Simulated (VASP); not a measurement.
# HfS2 in VASP: notebook

The runs below take HfS2 through single point, with PBE+D3(BJ).

Program: VASP 6.6.1. These are calculated values, not measurements. Logs are shortened: lines on timing, memory, paths and dates and some standing lists are left out, and cuts for length are marked.

### Step 1. The cell of the first run

The cell holds a slab with vacuum, 6 atoms: a = 3.618 Å, b = 3.618 Å, c = 23.322 Å, α = 90.00°, β = 90.00°, γ = 120.00°.

### Step 2. Single point, PBE+D3(BJ)

File INCAR:

```
SYSTEM = HfS2
ALGO     = Normal         ! electronic algorithm
DIPOL    = 0.5 0.5 0.388
EDIFF    = 1E-6           ! SCF threshold, eV
ENCUT    = 400            ! plane-wave cutoff, eV
GGA      = PE             ! functional
GGA_COMPAT= .FALSE.      
IDIPOL   = 3            
ISIF     = 2              ! what is computed and relaxed
ISMEAR   = 0              ! smearing method
IVDW     = 12             ! dispersion correction
LASPH    = .TRUE.         ! aspherical terms in the spheres
LCHARG   = .FALSE.        ! write CHGCAR
LDIPOL   = .TRUE.       
LREAL    = .FALSE.        ! projectors in reciprocal space
LWAVE    = .FALSE.        ! write WAVECAR
NBANDS   = 31             ! bands
NELM     = 120            ! most SCF steps
NELMDL   = -8           
PREC     = Accurate       ! precision mode
SIGMA    = 0.05           ! smearing width, eV
```

File KPOINTS:

```
k-points
0
G
  9 9 1
  0 0 0
```

File POSCAR:

```
HfS2
1.0
    3.6183553018      0.0000000000      0.0000000000
   -1.8091776509      3.1335876113      0.0000000000
    0.0000000000      0.0000000000     23.3218276979
Hf S
2 4
Direct
    0.0000000000      0.0000000000      0.2553597858
   -0.3333333333      0.3333333333      0.5212443437
    0.3333333333      0.6666666667      0.3177672841
    0.6666666667      0.3333333333      0.1929522874
    0.0000000000      1.0000000000      0.5836518421
    0.3333333333      0.6666666667      0.4588368454
```

Potentials or basis: VASP PAW PBE potentials, release 64 (Hf_pv, S).

Started as:

```sh
$ cat potpaw_PBE.64/Hf_pv/POTCAR potpaw_PBE.64/S/POTCAR > POTCAR
$ mpirun -np 1 vasp_std > vasp.out
```

OUTCAR:

```text
SYSTEM = HfS2
   EDIFF = 1E-6
   ENCUT = 400
   GGA = PE
   ISIF = 2
   ISMEAR = 0
   IVDW = 12
   LASPH = .TRUE.
   LREAL = .FALSE.
   NELM = 120
   NELMDL = -8
   PREC = Accurate
 IVDW          = 12

 ion  position               nearest neighbor table
   1  0.000  0.000  0.255-   3 2.55   3 2.55   3 2.55   4 2.55   4 2.55   4 2.55
   2  0.667  0.333  0.521-   6 2.55   6 2.55   6 2.55   5 2.55   5 2.55   5 2.55
   3  0.333  0.667  0.318-   1 2.55   1 2.55   1 2.55
   4  0.667  0.333  0.193-   1 2.55   1 2.55   1 2.55
   5  0.000  0.000  0.584-   2 2.55   2 2.55   2 2.55
   6  0.333  0.667  0.459-   2 2.55   2 2.55   2 2.55

  LATTYP: Found a hexagonal cell.
 ALAT       =     3.6183553018
 C/A-ratio  =     6.4454222299

  Lattice vectors:

 A1 = (   3.6183553018,   0.0000000000,   0.0000000000)
 A2 = (  -1.8091776509,   3.1335876113,   0.0000000000)
 A3 = (   0.0000000000,   0.0000000000,  23.3218276979)

Analysis of symmetry for initial positions (statically):
=====================================================================
 Subroutine PRICEL returns:
 Original cell was already a primitive cell.

 Routine SETGRP: Setting up the symmetry group for a
 hexagonal supercell.

 Subroutine GETGRP returns: Found 12 space group operations
 (whereof  6 operations were pure point group operations)
 out of a pool of 24 trial point group operations.

The static configuration has the point symmetry C_3v.
 The point group associated with its full space group is D_3d.

Analysis of symmetry for dynamics (positions and initial velocities):
=====================================================================
 Subroutine PRICEL returns:
 Original cell was already a primitive cell.

 Routine SETGRP: Setting up the symmetry group for a
 hexagonal supercell.

 Subroutine GETGRP returns: Found 12 space group operations
 (whereof  6 operations were pure point group operations)
 out of a pool of 24 trial point group operations.

The dynamic configuration has the point symmetry C_3v.
 The point group associated with its full space group is D_3d.

 Subroutine INISYM returns: Found 12 space group operations
 (whereof  6 operations are pure point group operations),
 and found     1 'primitive' translations

----------------------------------------------------------------------------------------

                                     Primitive cell

  volume of cell :     264.4330

  direct lattice vectors                    reciprocal lattice vectors
     3.618355302  0.000000000  0.000000000     0.276368658  0.159561519  0.000000000
    -1.809177651  3.133587611  0.000000000     0.000000000  0.319123039  0.000000000
     0.000000000  0.000000000 23.321827698     0.000000000  0.000000000  0.042878286

  length of vectors
     3.618355302  3.618355302 23.321827698     0.319123039  0.319123039  0.042878286

  position of ions in fractional coordinates (direct lattice)
     0.000000000  0.000000000  0.255359786
     0.666666667  0.333333333  0.521244344
     0.333333333  0.666666667  0.317767284
     0.666666667  0.333333333  0.192952287
     0.000000000  0.000000000  0.583651842
     0.333333333  0.666666667  0.458836845

  ion indices of the primitive-cell ions
   primitive index   ion index
                 1           1
                 2           2
                 3           3
                 4           4
                 5           5
                 6           6

----------------------------------------------------------------------------------------

 KPOINTS: k-points

Automatic generation of k-mesh.
 Grid dimensions read from file:
 generate k-points for:    9    9    1

 Generating k-lattice:

  Cartesian coordinates                     Fractional coordinates (reciprocal lattice)
     0.030707629  0.017729058  0.000000000     0.111111111 -0.000000000  0.000000000
     0.000000000  0.035458115  0.000000000     0.000000000  0.111111111  0.000000000
     0.000000000  0.000000000  0.042878286     0.000000000  0.000000000  1.000000000

  Length of vectors
     0.035458115  0.035458115  0.042878286

  Shift w.r.t. Gamma in fractional coordinates (k-lattice)
     0.000000000  0.000000000  0.000000000

 Subroutine IBZKPT returns following result:
 ===========================================

 Found     12 irreducible k-points:

 Following reciprocal coordinates:
            Coordinates               Weight
  0.000000  0.000000  0.000000      1.000000
  0.111111 -0.000000  0.000000      6.000000
  0.222222 -0.000000  0.000000      6.000000
  0.333333 -0.000000  0.000000      6.000000
  0.444444 -0.000000  0.000000      6.000000
  0.111111  0.111111  0.000000      6.000000
  0.222222  0.111111  0.000000     12.000000
  0.333333  0.111111  0.000000     12.000000
  0.444444  0.111111  0.000000      6.000000
  0.222222  0.222222  0.000000      6.000000
  0.333333  0.222222  0.000000     12.000000
  0.333333  0.333333  0.000000      2.000000
   k-points           NKPTS =     12   k-points in BZ     NKDIM =     12   number of bands    NBANDS=     31
   number of dos      NEDOS =    301   number of ions     NIONS =      6
   total plane-waves  NPLWV =  92160
   dimension x,y,z NGX =    24 NGY =   24 NGZ =  160
   dimension x,y,z NGXF=    48 NGYF=   48 NGZF=  320
   ions per type =               2   4
   NGX,Y,Z   is equivalent  to a cutoff of  11.03, 11.03, 11.41 a.u.
   NGXF,Y,Z  is equivalent  to a cutoff of  22.05, 22.05, 22.81 a.u.
 SYSTEM =  HfS2
   PREC   = accura    normal or accurate (medium, high low for compatibility)
   ISTART =      0    job   : 0-new  1-cont  2-samecut
   ICHARG =      2    charge: 1-file 2-atom 10-const
   ISPIN  =      1    spin polarized calculation?
   LNONCOLLINEAR =      F non collinear calculations
   LSORBIT =      F    spin-orbit coupling
   LASPH  =      T    aspherical Exc in radial PAW
   ENCUT  =  400.0 eV  29.40 Ry    5.42 a.u.   5.90  5.90 38.03*2*pi/ulx,y,z
   NELM   =    120;   NELMIN=  2; NELMDL= -8     # of ELM steps
   EDIFF  = 0.1E-05   stopping-criterion for ELM
   LREAL  =      F    real-space projection
   EDIFFG = 0.1E-04   stopping-criterion for IOM
   NSW    =      0    number of steps for IOM
   IBRION =     -1    ionic relax: 0-MD 1-quasi-New 2-CG
   NFREE  =      0    steps in history (QN), initial steepest desc. (CG)
   ISIF   =      2    stress and relaxation
   ISYM   =      2    0-nonsym 1-usesym 2-fastsym
   POTIM  = 0.5000    time-step for ionic-motion
   TEBEG  =    0.0;   TEEND  =   0.0 temperature during run
   PSTRESS=    0.0 pullay stress
   NELECT =      44.0000    total number of electrons
   NUPDOWN=      -1.0000    fix difference up-down
   EMIN   =  10.00;   EMAX   =-10.00  energy-range for DOS
   EFERMI =   0.00;   METHOD = LEGACY
   ISMEAR =     0;   SIGMA  =   0.05  broadening in eV -4-tet -1-fermi 0-gaus
   EFERMI_NEDOS =   21; number of points for ismear=-14 and -15
   IALGO  =     38    algorithm
   IMIX   =      4    mixing-type and parameters
     AMIX     =   0.40;   BMIX     =  1.00
     AMIX_MAG =   1.60;   BMIX_MAG =  1.00
  volume/ion in A,a.u.               =      44.07       297.41
  Fermi-wavevector in a.u.,A,eV,Ry     =   0.900438  1.701581 11.031450  0.810789
  Thomas-Fermi vector in A             =   2.023396
   LORBIT       =      0    0 simple, 1 ext, 2 COOP (PROOUT), +10 PAW based schemes
   GGA     = PE    functional components
   LHFCALC =     F    Hartree Fock is set to
   AEXX    =    0.0000 exact exchange contribution
   IVDW    =    12    specifies the selected vdW correction
   LEPSILON=     F    determine dielectric tensor
   LRPA    =     F    only Hartree local field effects (RPA)
 non-spin polarized calculation
 Gauss-broadening in eV      SIGMA  =   0.05
  energy-cutoff  :      400.00
  volume of cell :      264.43
 maximum number of plane-waves:      4828
 NGX is ok and might be reduce to    24
   NGX = 11   NGY = 11   NGZ = 77

 dipolmoment           0.000000      0.000000      0.000023 electrons x Angstroem

 number of electron      44.0000007 magnetization

 dipolmoment           0.000000      0.000000     -0.000001 electrons x Angstroem

 Free energy of the ion-electron system (eV)
  ---------------------------------------------------
  ext. energy  EPLUGINS =         0.00000000
  ---------------------------------------------------
  free energy    TOTEN  =       -45.78276802 eV

  energy without entropy =      -45.78276802  energy(sigma->0) =      -45.78276802

 E-fermi :  -1.1636     XC(G=0):  -5.3171

 val. band max:       -1.4923894927   @ k =   0.0000   0.0000   0.0000
 cond. band min:      -0.3624930570   @ k =   0.4444  -0.0000   0.0000
 fundamental gap:      1.1298964356
 Fermi energy:        -1.1636269058

 k-point     1 :       0.0000    0.0000    0.0000
  band No.  band energies     occupation
      1     -32.1660      2.00000
      2     -32.1660      2.00000
      3     -32.0527      2.00000
      4     -32.0527      2.00000
      5     -32.0527      2.00000
      6     -32.0527      2.00000
[... 23 lines left out ...]
     30       4.0949      0.00000
     31       4.1715      0.00000

 k-point     2 :       0.1111   -0.0000    0.0000
  band No.  band energies     occupation
      1     -32.1615      2.00000
      2     -32.1615      2.00000
      3     -32.0762      2.00000
      4     -32.0762      2.00000
      5     -32.0580      2.00000
      6     -32.0580      2.00000
[... 23 lines left out ...]
     30       3.7101      0.00000
     31       4.0341      0.00000

 k-point     3 :       0.2222   -0.0000    0.0000
  band No.  band energies     occupation
      1     -32.1505      2.00000
      2     -32.1505      2.00000
      3     -32.1347      2.00000
      4     -32.1347      2.00000
      5     -32.0714      2.00000
      6     -32.0714      2.00000
[... 295 lines left out ...]
     30       4.0062      0.00000
     31       5.0273      0.00000

 k-point    12 :       0.3333    0.3333    0.0000
  band No.  band energies     occupation
      1     -32.1892      2.00000
      2     -32.1892      2.00000
      3     -32.1891      2.00000
      4     -32.1891      2.00000
      5     -32.1223      2.00000
      6     -32.1223      2.00000
[... 23 lines left out ...]
     30       4.3628      0.00000
     31       4.4150      0.00000

------------------------ aborting loop because EDIFF is reached ----------------------------------------

 vacuum level on the upper side and lower side of the slab       (xc-potential included)        -0.118        -0.119

 Edisp (eV)   -1.60857

 E8    (eV) :    -0.7131

  FORCE on cell =-STRESS in cart. coord.  units (eV):
  Direction    XX          YY          ZZ          XY          YZ          ZX
  --------------------------------------------------------------------------------------
  -------------------------------------------------------------------------------------
  Total      -0.81279    -0.81279    -0.37400     0.00000     0.00000     0.00000
  in kB      -4.92461    -4.92461    -2.26603     0.00000     0.00000     0.00000
  external pressure =       -4.04 kB  Pullay stress =        0.00 kB

 VOLUME and BASIS-vectors are now :
 -----------------------------------------------------------------------------
  energy-cutoff  :      400.00
  volume of cell :      264.43
      direct lattice vectors                 reciprocal lattice vectors
     3.618355302  0.000000000  0.000000000     0.276368658  0.159561519  0.000000000
    -1.809177651  3.133587611  0.000000000     0.000000000  0.319123039  0.000000000
     0.000000000  0.000000000 23.321827698     0.000000000  0.000000000  0.042878286

 POSITION                                       TOTAL-FORCE (eV/Angst)
 -----------------------------------------------------------------------------------
      0.00000      0.00000      5.95546         0.000000     -0.000000      0.033597
      1.80918      1.04453     12.15637        -0.000000     -0.000000     -0.033597
     -0.00000      2.08906      7.41091        -0.000000     -0.000000     -0.172897
      1.80918      1.04453      4.50000        -0.000000     -0.000000      0.072905
      0.00000      0.00000     13.61183         0.000000      0.000000     -0.072905
     -0.00000      2.08906     10.70091         0.000000      0.000000      0.172897
 -----------------------------------------------------------------------------------
    total drift:                                0.000000     -0.000000     -0.000123

  FREE ENERGIE OF THE ION-ELECTRON SYSTEM (eV)
  ---------------------------------------------------
  free  energy   TOTEN  =       -47.3913385134 eV

  energy  without entropy=      -47.3913385134  energy(sigma->0) =      -47.39133851

 vacuum level on the upper side and lower side of the slab         4.741         4.741
```

Run time: 2.3 min. Hardware: 1 thread of Intel Xeon 8259CL, shared host; peak memory 0.3 GiB.

What came out:

```yaml
Free_energy: -47.3913 eV
Largest_force: 0.173 eV/Å
Band_gap_on_the_k_mesh: 1.13 eV (least direct gap 1.89 eV)
Dispersion_energy_per_atom: -0.268 eV
```

Forces in eV/Å, atoms in the order of the input:
```
Hf   0.000  0.000  0.034
Hf   0.000  0.000 -0.034
S    0.000  0.000 -0.173
S    0.000  0.000  0.073
S    0.000  0.000 -0.073
S    0.000  0.000  0.173
```

Levels at points of the mesh, in eV from the valence-band top:
| k point | band 19 | band 20 | band 21 | band 22 | band 23 | band 24 | band 25 | band 26 |
| --- | --- | --- | --- | --- | --- | --- | --- | --- |
| (0.00, 0.00, 0.00) | -0.08 | -0.08 | 0.00 | 0.00 | 2.05 | 2.05 | 2.05 | 2.05 |

Caveat: spin-orbit coupling is left out, which moves the levels of the heavy elements.

### Step 3. Single point, PBE+D3(BJ) (layers slid over each other)

File INCAR:

```
SYSTEM = HfS2
ALGO = Normal ; DIPOL = 0.5 0.5 0.388
EDIFF = 1E-6 ; ENCUT = 400
GGA = PE ; GGA_COMPAT = .FALSE.
IDIPOL = 3 ; ISIF = 2
ISMEAR = 0 ; IVDW = 12
LASPH = .TRUE. ; LCHARG = .TRUE.
LDIPOL = .TRUE. ; LELF = .TRUE.
LREAL = .FALSE. ; LVACPOTAV = .TRUE.
LVHAR = .TRUE. ; LWAVE = .FALSE.
NBANDS = 31 ; NELM = 120
NELMDL = -8 ; PREC = Accurate
SIGMA = 0.05
```

KPOINTS is that of step 2.

File POSCAR:

```
HfS2
1.0
    3.6183553018      0.0000000000      0.0000000000
   -1.8091776509      3.1335876113      0.0000000000
    0.0000000000      0.0000000000     23.3218276979
Hf S
2 4
Direct
    0.0000000000      0.0000000000      0.2553597858
    0.0000000000      1.0000000000      0.5212443437
    0.3333333333      0.6666666667      0.3177672841
    0.6666666667      0.3333333333      0.1929522874
    0.3333333333      1.6666666667      0.5836518421
    0.6666666667      1.3333333333      0.4588368454
```

Potentials or basis: VASP PAW PBE potentials, release 64 (Hf_pv, S).

Started as:

```sh
$ cat potpaw_PBE.64/Hf_pv/POTCAR potpaw_PBE.64/S/POTCAR > POTCAR
$ mpirun -np 1 vasp_std > vasp.out
```

It took 2.3 min on 1 thread of Intel Xeon 8259CL, shared host; peak memory 0.3 GiB.

The run converged. Its results:

* Free energy: -47.4459 eV
* Largest force: 0.072 eV/Å
* Band gap on the k mesh: 1.20 eV (least direct gap 2.06 eV)
* Dispersion energy per atom: -0.269 eV

Forces in eV/Å, atoms in the order of the input:
```
Hf   0.000  0.000  0.049
Hf   0.000  0.000 -0.049
S    0.000  0.000 -0.010
S    0.000  0.000  0.072
S    0.000  0.000 -0.072
S    0.000  0.000  0.010
```

Levels at points of the mesh, in eV from the valence-band top:
```tsv
k point	band 20	band 21	band 22	band 23	band 24	band 25
(0.00, 0.00, 0.00)	-0.04	0.00	0.00	2.06	2.06	2.07
```

Caveat: the cell differs from its parent crystal (layers slid over each other); spin-orbit coupling is left out, which moves the levels of the heavy elements.

### Step 4. Single point, PBE+D3(BJ) (layers slid over each other)

File INCAR:

```
SYSTEM = HfS2
ALGO     = Normal         ! electronic algorithm
DIPOL    = 0.5 0.5 0.388
EDIFF    = 1E-6           ! SCF threshold, eV
ENCUT    = 400            ! plane-wave cutoff, eV
GGA      = PE             ! functional
GGA_COMPAT= .FALSE.      
IDIPOL   = 3            
ISIF     = 2              ! what is computed and relaxed
ISMEAR   = 0              ! smearing method
IVDW     = 12             ! dispersion correction
LASPH    = .TRUE.         ! aspherical terms in the spheres
LCHARG   = .FALSE.        ! write CHGCAR
LDIPOL   = .TRUE.       
LREAL    = .FALSE.        ! projectors in reciprocal space
LWAVE    = .FALSE.        ! write WAVECAR
NBANDS   = 31             ! bands
NELM     = 120            ! most SCF steps
NELMDL   = -8           
PREC     = Accurate       ! precision mode
SIGMA    = 0.05           ! smearing width, eV
```

KPOINTS is that of step 3.

File POSCAR:

```
HfS2
1.0
    3.6183553018      0.0000000000      0.0000000000
   -1.8091776509      3.1335876113      0.0000000000
    0.0000000000      0.0000000000     23.3218276979
Hf S
2 4
Direct
    0.0000000000      0.0000000000      0.2553597858
    0.3333333333      0.6666666667      0.5212443437
    0.3333333333      0.6666666667      0.3177672841
    0.6666666667      0.3333333333      0.1929522874
    0.6666666667      1.3333333333      0.5836518421
    1.0000000000      1.0000000000      0.4588368454
```

Started as:

```sh
$ cat potpaw_PBE.64/Hf_pv/POTCAR potpaw_PBE.64/S/POTCAR > POTCAR
$ mpirun -np 1 vasp_std > vasp.out
```

Run time: 2.7 min. Hardware: 1 thread of Intel Xeon 8259CL, shared host; peak memory 0.3 GiB.

It converged, with:

| Quantity | Value |
| --- | --- |
| Free energy | -47.4356 eV |
| Largest force | 0.075 eV/Å |
| Band gap on the k mesh | 1.14 eV (least direct gap 2.06 eV) |
| Dispersion energy per atom | -0.269 eV |

Forces in eV/Å, atoms in the order of the input:
```
Hf   0.000  0.000  0.042
Hf   0.000  0.000 -0.042
S    0.000  0.000 -0.036
S    0.000  0.000  0.075
S    0.000  0.000 -0.075
S    0.000  0.000  0.036
```

Levels at points of the mesh, in eV from the valence-band top:
| k point | band 19 | band 20 | band 21 | band 22 | band 23 | band 24 | band 25 | band 26 |
| --- | --- | --- | --- | --- | --- | --- | --- | --- |
| (0.00, 0.00, 0.00) | -0.04 | -0.04 | 0.00 | 0.00 | 2.06 | 2.06 | 2.07 | 2.07 |

Caveat: the cell differs from its parent crystal (layers slid over each other); spin-orbit coupling is left out, which moves the levels of the heavy elements.

### Step 5. Summary

```csv
cell,gap on the mesh (eV),largest force (eV/Å)
"as given, atomic positions A",1.13,0.17
"as given, atomic positions B",1.20,0.07
"as given, atomic positions C",1.14,0.07
```

Alike in all rows: task single point; level PBE+D3(BJ); potentials or basis VASP PAW PBE potentials, release 64 (Hf_pv, S); no spin polarisation; k mesh 9 × 9 × 1; cutoff (eV) 400; smearing gaussian 0.05 eV.

Caveats: spin-orbit coupling is left out, which moves the levels of the heavy elements.

Total energies depend on the potentials used, so only differences within one code and one set of settings carry meaning.
